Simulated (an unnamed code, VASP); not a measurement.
**Li2O: VASP beside the unnamed code**

```
CELL_PARAMETERS angstrom
0.02310 2.32105 2.32105
2.32105 0.02310 2.32105
2.32105 2.32105 0.02310
ATOMIC_POSITIONS crystal
Li 0.25000 0.25000 0.25000
Li 0.75000 0.75000 0.75000
O 0.00000 0.00000 0.00000
```

Change from the starting cell: equal xy, yz and zx shear strains of +1 %.

Alike in both runs: task single point; functional PBEsol; k mesh 9 × 9 × 9; occupations fermi-dirac, width 0.03 eV; no spin polarisation.

|  | VASP | unnamed code |
| --- | --- | --- |
| version | VASP 6.6.1 | unnamed code |
| potentials or method | VASP PAW PBE potentials, release 64 (Li_sv, O), cutoff 750 eV | all-electron LAPW, scalar-relativistic |

The unnamed code gave:

* gap on the k mesh at the Fermi level (eV): 4.92
* pressure (GPa): -2.1
* traceless stress, the component that is largest in VASP (GPa): -0.53

Problem. Estimate VASP's values.

Solution. gap on the k mesh at the Fermi level (eV): 4.91; pressure (GPa): -1.9; traceless stress, the component that is largest in VASP (GPa): -0.54.

VASP's potentials were made for PBE, not for PBEsol. The unnamed code ran all-electron here, and VASP with PAW potentials.

Cost of the runs:

|  | VASP | unnamed code |
| --- | --- | --- |
| wall time | not given | 13 s |
| run on | 1 core | 1 thread |
| processor | Intel Xeon Platinum 8259CL (Skylake/Cascade Lake) | Arm Neoverse V1 |
| launch command | `mpirun -np 1 vasp_std > vasp.out` | `dft run input.yaml --threads 1 --pin off --max-ram 4096MiB --backend cpu --events-out ev --progress --plain --runs-dir out` |

Each run was timed once on a host shared with other jobs, which can slow it. A time includes anything else that the run computed. The unnamed code was a development build.
